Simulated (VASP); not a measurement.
# Al8N7 (a cell with a defect) in VASP: notebook, part 2 of 2

VASP 6.6.1. The steps go on from the part before.

## 3. Single point, PBE, collinear spin, zero start

Input file INCAR:

```
SYSTEM = Al8N7
ALGO     = Normal         ! electronic algorithm
EDIFF    = 1E-6           ! SCF threshold, eV
ENCUT    = 520            ! plane-wave cutoff, eV
GGA      = PE             ! functional
GGA_COMPAT= .FALSE.      
ISIF     = 2              ! what is computed and relaxed
ISMEAR   = 0              ! smearing method
ISPIN    = 2              ! spin polarisation
LASPH    = .TRUE.         ! aspherical terms in the spheres
LCHARG   = .FALSE.        ! write CHGCAR
LORBIT   = 11             ! projections on sites
LREAL    = .FALSE.        ! projectors in reciprocal space
LWAVE    = .FALSE.        ! write WAVECAR
MAGMOM   = 0 0 0 0 0 0 0 0 0 0 0 0 0 0 0 ! initial moments
NBANDS   = 46             ! bands
NELM     = 200            ! most SCF steps
PREC     = Accurate       ! precision mode
SIGMA    = 0.05           ! smearing width, eV
```

Input file KPOINTS:

```
k-points
0
G
  1 1 1
  0 0 0
```

Input file POSCAR:

```
Al8N7
1.0
   -3.0810000000     -5.3364490000      0.0000000000
    4.6215000000     -2.6682240000      0.0000000000
    0.0000000000      0.0000000000      5.0310000000
Al N
8 7
Direct
    0.4991421326      0.3328354237      0.0084327172
    0.5054167570      0.6620711951      0.5267032399
    0.2496602210      0.8431323469      0.0258211091
    0.2484544091      0.1737027014      0.5200785132
   -0.0062944497      0.3291878829      0.0039071755
   -0.0221968499      0.6688041773      0.4288244882
    0.7355159477      0.8533735010     -0.0131101173
    0.7431579581      0.1504924091      0.4809540847
    0.5004410523      0.3370312414      0.3875658915
    0.4918094165      0.6699640403      0.8986177698
    0.2574002687      0.8395099487      0.4081216458
    0.2474318534      0.1725265694      0.8957481614
   -0.0055201536      0.3128627949      0.3923675214
   -0.0140751681      0.6777869538      1.0043899821
    0.7458318415      0.1745818249      0.8547088054
```

Potentials or basis: VASP PAW PBE potentials, release 64 (Al, N).

Launch:

```sh
$ cat potpaw_PBE.64/Al/POTCAR potpaw_PBE.64/N/POTCAR > POTCAR
$ mpirun -np 1 vasp_gam > vasp.out
```

OUTCAR:

```text
SYSTEM = Al8N7
   EDIFF = 1E-6
   ENCUT = 520
   GGA = PE
   ISIF = 2
   ISMEAR = 0
   ISPIN = 2
   LASPH = .TRUE.
   LORBIT = 11
   LREAL = .FALSE.
   NELM = 200
   PREC = Accurate

 ion  position               nearest neighbor table
   1  0.499  0.333  0.008-  12 1.86  10 1.88  15 1.90   9 1.91   7 2.95   8 2.98   2 2.99   4 3.02
                             3 3.03   5 3.05   5 3.11   4 3.12   3 3.13   7 3.14   2 3.14   8 3.20
   2  0.505  0.662  0.527-   9 1.87  10 1.87  11 1.89   7 2.90   6 2.95   1 2.99   8 3.00   4 3.05
                             8 3.11   3 3.12   3 3.13   1 3.14   4 3.16   7 3.23   6 3.29
   3  0.250  0.843  0.026-  14 1.85  10 1.87  12 1.88  11 1.92   6 2.79   7 3.00   1 3.03   5 3.04
                             4 3.05   4 3.10   2 3.12   2 3.13   1 3.13   5 3.17   7 3.17
   4  0.248  0.174  0.520-  13 1.85  11 1.87  12 1.89   9 1.90   5 3.01   1 3.02   3 3.05   2 3.05
                             8 3.06   3 3.10   1 3.12   8 3.12   5 3.15   2 3.16   6 3.16   6 3.20
   5  0.994  0.329  0.004-  12 1.85  14 1.86  15 1.89  13 1.96   6 2.80   7 3.00   8 3.01   4 3.01
                             3 3.04   1 3.05   1 3.11   4 3.15   3 3.17   8 3.20   7 3.22
   6  0.978  0.669  0.429-  13 1.91  11 1.95  14 2.14   3 2.79   5 2.80   7 2.85   2 2.95   8 2.96
                             8 3.13   4 3.16   4 3.20   2 3.29   7 3.33
   7  0.736  0.853  0.987-  14 1.81  15 1.84  10 1.85   6 2.85   2 2.90   1 2.95   8 2.95   5 3.00
                             8 3.00   3 3.00   1 3.14   3 3.17   5 3.22   2 3.23   6 3.33
   8  0.743  0.150  0.481-  13 1.83   9 1.86  15 1.88   7 2.95   6 2.96   1 2.98   2 3.00   7 3.00
                             5 3.01   4 3.06   2 3.11   4 3.12   6 3.13   5 3.20   1 3.20
   9  0.500  0.337  0.388-   8 1.86   2 1.87   4 1.90   1 1.91
  10  0.492  0.670  0.899-   7 1.85   3 1.87   2 1.87   1 1.88
  11  0.257  0.840  0.408-   4 1.87   2 1.89   3 1.92   6 1.95
  12  0.247  0.173  0.896-   5 1.85   1 1.86   3 1.88   4 1.89
  13  0.994  0.313  0.392-   8 1.83   4 1.85   6 1.91   5 1.96
  14  0.986  0.678  0.004-   7 1.81   3 1.85   5 1.86   6 2.14
  15  0.746  0.175  0.855-   7 1.84   8 1.88   5 1.89   1 1.90

  LATTYP: Found a simple orthorhombic cell.
 ALAT       =     5.0310000000
[... 312 lines left out ...]

 VOLUME and BASIS-vectors are now :
 -----------------------------------------------------------------------------
  energy-cutoff  :      520.00
  volume of cell :      165.44
      direct lattice vectors                 reciprocal lattice vectors
    -3.081000000 -5.336449000  0.000000000    -0.081142475 -0.140542903  0.000000000
     4.621500000 -2.668224000  0.000000000     0.162284980 -0.093695269  0.000000000
     0.000000000  0.000000000  5.031000000     0.000000000  0.000000000  0.198767641

 POSITION                                       TOTAL-FORCE (eV/Angst)
 -----------------------------------------------------------------------------------
      0.00034     -3.55173      0.04243         0.036496     -0.019796     -0.020477
      1.50257     -4.46368      2.64984         0.016981     -0.063309     -0.080944
      3.12733     -3.58196      0.12991         0.013540      0.068734     -0.024129
      0.03728     -1.78934      2.61651        -0.070274      0.000541     -0.033377
     -1.54026     -6.18121      0.01966         0.038720      0.017839      0.046237
      0.07827     -7.00252      2.15742        -0.041919     -0.029378      0.039022
      1.67774     -6.20203      4.96504        -0.040280      0.006966     -0.100662
     -1.59417     -4.36737      2.41968         0.011912     -0.004235      0.062925
      0.01573     -3.56985      1.94984         0.002429     -0.005474      0.001244
      1.58097     -4.41213      4.52095         0.008790      0.029511     -0.073200
      3.08675     -3.61360      2.05326        -0.002275     -0.052222     -0.032795
      0.03499     -1.78075      4.50651         0.020903      0.007135     -0.011732
     -1.61810     -6.14178      1.97400        -0.059154     -0.002185      0.014333
      0.09476     -7.06983      0.02209         0.055374      0.051262      0.158816
     -1.49108     -4.44592      4.30004         0.008758     -0.005390      0.054740
 -----------------------------------------------------------------------------------
    total drift:                               -0.000049     -0.000524     -0.001578

  FREE ENERGIE OF THE ION-ELECTRON SYSTEM (eV)
  ---------------------------------------------------
  free  energy   TOTEN  =      -105.4360313172 eV

  energy  without entropy=     -105.4360313172  energy(sigma->0) =     -105.43603132

 total charge

# of ion       s       p       d       tot
------------------------------------------
    1        0.376   0.438   0.000   0.814
    2        0.406   0.410   0.000   0.816
    3        0.377   0.448   0.000   0.825
    4        0.375   0.446   0.000   0.822
    5        0.376   0.440   0.000   0.816
    6        0.416   0.367   0.000   0.783
    7        0.372   0.471   0.000   0.842
    8        0.389   0.432   0.000   0.821
    9        1.228   2.636   0.000   3.864
   10        1.225   2.657   0.000   3.882
   11        1.244   2.570   0.000   3.814
   12        1.210   2.680   0.000   3.890
   13        1.230   2.636   0.000   3.866
   14        1.238   2.609   0.000   3.848
   15        1.220   2.653   0.000   3.873
--------------------------------------------------
tot         11.682  21.893   0.000  33.575

 magnetization (x)

# of ion       s       p       d       tot
------------------------------------------
    1        0.001   0.000   0.000   0.001
    2        0.001  -0.017   0.000  -0.016
    3       -0.000  -0.005   0.000  -0.005
    4       -0.000  -0.001   0.000  -0.001
    5       -0.001  -0.000   0.000  -0.001
    6       -0.016  -0.021   0.000  -0.037
    7       -0.017  -0.054   0.000  -0.071
    8       -0.021  -0.005   0.000  -0.026
    9       -0.004  -0.023   0.000  -0.027
   10        0.000  -0.015   0.000  -0.015
   11        0.001  -0.014   0.000  -0.014
   12       -0.001   0.002   0.000   0.000
   13       -0.002  -0.027   0.000  -0.029
   14        0.000  -0.008   0.000  -0.008
   15       -0.005  -0.066   0.000  -0.071
--------------------------------------------------
tot         -0.065  -0.255   0.000  -0.320
```

Run time: 39 s. Hardware: 1 thread of Intel Xeon 8481C, shared host; peak memory 0.29 GiB.

Results:

```yaml
Free_energy: -105.4360 eV
Pressure: 6.7 GPa
Largest_force: 0.176 eV/Å
Net_moment: -1.00 μB per cell
Site_moments: Al +0.00, -0.02, -0.01, -0.00, -0.04, -0.07, -0.03 (each value once); N -0.03, -0.01, +0.00, -0.07 (each value once) μB
Valence_electrons_inside_the_program's_atomic_spheres: Al 0.81, 0.82, 0.78, 0.84 (each value once); N 3.86, 3.88, 3.81, 3.89, 3.87, 3.85 (each value once)
```

Forces in eV/Å, atoms in the order of the input:
```
Al   0.036 -0.020 -0.020
Al   0.017 -0.063 -0.081
Al   0.014  0.069 -0.024
Al  -0.070  0.001 -0.033
Al   0.039  0.018  0.046
Al  -0.042 -0.029  0.039
Al  -0.040  0.007 -0.101
Al   0.012 -0.004  0.063
N    0.002 -0.005  0.001
N    0.009  0.030 -0.073
N   -0.002 -0.052 -0.033
N    0.021  0.007 -0.012
N   -0.059 -0.002  0.014
N    0.055  0.051  0.159
N    0.009 -0.005  0.055
```

Caveat: the k points lie up to 1.25 Å⁻¹ apart, too coarse for converged energies, forces and pressures.

## 4. Single point, PBE, collinear spin, zero start

Input file INCAR:

```
PREC = Accurate
ENCUT = 520
EDIFF = 1E-6
ISMEAR = 0
SIGMA = 0.05
LREAL = F
LASPH = T
NELM = 200
ALGO = Normal
ISIF = 2
LWAVE = F
LCHARG = F
ISPIN = 2
MAGMOM = 0 0 0 0 0 0 0 0 0 0 0 0 0 0 0
LORBIT = 11
GGA = PE
NBANDS = 46
GGA_COMPAT = F
```

Input file KPOINTS:

```
Automatic mesh
0
Gamma
  2 2 2
```

Input file POSCAR:

```
Al8N7
1.0
   -3.0810000000     -5.3364490000      0.0000000000
    4.6215000000     -2.6682240000      0.0000000000
    0.0000000000      0.0000000000      5.0310000000
Al N
8 7
Direct
    0.4966246070      0.3353541954      0.0060190817
    0.5095417439      0.6782700666      0.4957193401
    0.2507340565      0.8380572602      0.0142647585
    0.2507531119      0.1690224684      0.5134319221
   -0.0041269813      0.3280239685      0.0124311270
   -0.0088238245      0.6707228814      0.4786966806
    0.7373206791      0.8360923969     -0.0142269926
    0.7448313654      0.1488770825      0.4999741602
    0.5020912136      0.3405725477      0.3833394951
    0.4927924018      0.6653344996      0.8748851123
    0.2530063910      0.8373544716      0.3927827470
    0.2474327594      0.1695928447      0.8890226595
   -0.0050414556      0.3213333929      0.3915438283
   -0.0063592691      0.6683895038      0.9454752534
    0.7447614691      0.1682873713      0.8812937786
```

Launch:

```sh
$ cat potpaw_PBE.64/Al/POTCAR potpaw_PBE.64/N/POTCAR > POTCAR
$ mpirun -np 1 vasp_std > vasp.out
```

Run time: 4.2 min. Hardware: 1 thread of Intel Xeon 8481C, shared host; peak memory 0.35 GiB.

It converged, with:

* Free energy: -104.5800 eV
* Pressure: 5.8 GPa
* Largest force: 0.878 eV/Å
* Net moment: 0.00 μB per cell
* Valence electrons inside the program's atomic spheres: Al 0.82, 0.80, 0.81, 0.77, 0.78 (each value once); N 3.85, 3.87, 3.86, 3.88, 3.83 (each value once)

Forces on the atoms (eV/Å):
```
Al  -0.015 -0.003 -0.013
Al   0.030  0.030 -0.026
Al  -0.022  0.049 -0.045
Al   0.021  0.015 -0.030
Al   0.029 -0.032 -0.010
Al  -0.012 -0.043  0.713
Al   0.005  0.022  0.350
Al  -0.022 -0.015  0.010
N   -0.013  0.015 -0.007
N   -0.017 -0.044 -0.002
N    0.052  0.093 -0.088
N   -0.021  0.005 -0.004
N    0.132 -0.059 -0.024
N   -0.084 -0.044 -0.873
N   -0.062  0.011  0.050
```

Stress tensor (GPa, compression positive):
```
 7.75  1.97 -2.09
 1.97  6.56 -1.79
-2.09 -1.79  3.14
```

Levels at points of the mesh, in eV from the Fermi level:
Spin up:
```csv
k point,band 26,band 27,band 28,band 29,band 30,band 31,band 32,band 33
"(0.00, 0.00, 0.00)",-4.27,-3.94,-3.89,-3.74,0.20,0.86,1.17,1.93
"(0.50, 0.00, 0.00)",-4.41,-4.05,-3.65,-3.16,-0.83,0.63,1.07,1.84
"(0.00, 0.50, 0.00)",-4.05,-3.88,-3.81,-3.55,0.11,0.31,1.50,2.30
"(0.50, 0.50, 0.00)",-4.31,-4.22,-3.95,-3.10,-0.08,0.32,0.70,3.29
"(0.00, 0.00, 0.50)",-4.17,-4.03,-4.02,-3.29,0.22,0.68,1.30,1.91
"(0.50, 0.00, 0.50)",-4.45,-4.28,-4.16,-3.21,-0.14,0.54,0.96,3.00
"(0.00, 0.50, 0.50)",-4.50,-4.42,-4.33,-3.26,0.09,0.66,1.02,1.60
"(0.50, 0.50, 0.50)",-4.68,-4.54,-4.39,-3.13,-0.17,0.37,0.63,2.73
```
Spin down:
```tsv
k point	band 26	band 27	band 28	band 29	band 30	band 31	band 32	band 33
(0.00, 0.00, 0.00)	-4.27	-3.94	-3.89	-3.74	0.20	0.86	1.17	1.93
(0.50, 0.00, 0.00)	-4.41	-4.05	-3.65	-3.16	-0.83	0.63	1.07	1.84
(0.00, 0.50, 0.00)	-4.05	-3.88	-3.81	-3.55	0.11	0.31	1.50	2.30
(0.50, 0.50, 0.00)	-4.31	-4.22	-3.95	-3.10	-0.08	0.32	0.70	3.29
(0.00, 0.00, 0.50)	-4.17	-4.03	-4.02	-3.29	0.22	0.68	1.30	1.91
(0.50, 0.00, 0.50)	-4.45	-4.28	-4.16	-3.21	-0.14	0.54	0.96	3.00
(0.00, 0.50, 0.50)	-4.50	-4.42	-4.33	-3.26	0.09	0.66	1.02	1.60
(0.50, 0.50, 0.50)	-4.68	-4.54	-4.39	-3.13	-0.17	0.37	0.63	2.73
```

Caveat: the k points lie up to 0.62 Å⁻¹ apart; no moment was typed at the start, so none could form.

## 5. Overview

```tsv
cell	k mesh	gap on the mesh (eV)	pressure (GPa)	moment (μB)	largest force (eV/Å)
as given, atomic positions A	2 × 2 × 2	none	4.1	0.00	0.01
as given, atomic positions B	1 × 1 × 1	-	6.7	1.00	0.18
as given, atomic positions C	2 × 2 × 2	none	5.8	0.00	0.88
```

Alike in all rows: task single point; level PBE; potentials or basis VASP PAW PBE potentials, release 64 (Al, N); spin collinear, zero start; cutoff (eV) 520; smearing gaussian 0.05 eV.

Caveats: all runs use coarse meshes; no moment was typed at the start, so none could form (at least some runs).

Absolute energies hang on the potentials; compare differences alone.
